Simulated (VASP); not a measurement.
Ge:

```
CELL_PARAMETERS angstrom
2.71207 0.00000 0.00000
0.00000 2.71207 0.00000
0.00000 0.00000 2.71207
ATOMIC_POSITIONS crystal
Ge 0.00000 0.00000 0.00000
```

This isn't the form of Ge at room conditions, which is diamond.

Base run:

```yaml
Program: VASP 6.6.1
Functional: r2SCAN
Potentials_or_basis: VASP PAW PBE potentials, release 64 (Ge_d)
Cutoff: 520 eV
k_mesh: 13 × 13 × 13
Occupations: fermi-dirac, width 0.05 eV
Spin: no spin polarisation
```

Its results: band gap on the k mesh zero (bands 7 and 8 overlap by 9.31 eV); pressure -2.7 GPa.

Question: The run is repeated on the same cell with these changes: functional from r2SCAN to PBEsol. What comes out?

Answer: Band gap on the k mesh zero (bands 7 and 8 overlap by 8.82 eV); pressure -3.4 GPa.

Caveats: the PAW data sets were made with another functional, which shifts forces and pressure a little; the cell stands under tension (at least some runs).

Of two timed runs behind this, the shorter needed 5.8 s of wall time and the longer 24 s, on one MPI rank of Intel Xeon 6975P-C (Granite Rapids). Launch command: `mpirun -np 1 vasp_std > vasp.out`. The hosts were shared with other jobs.
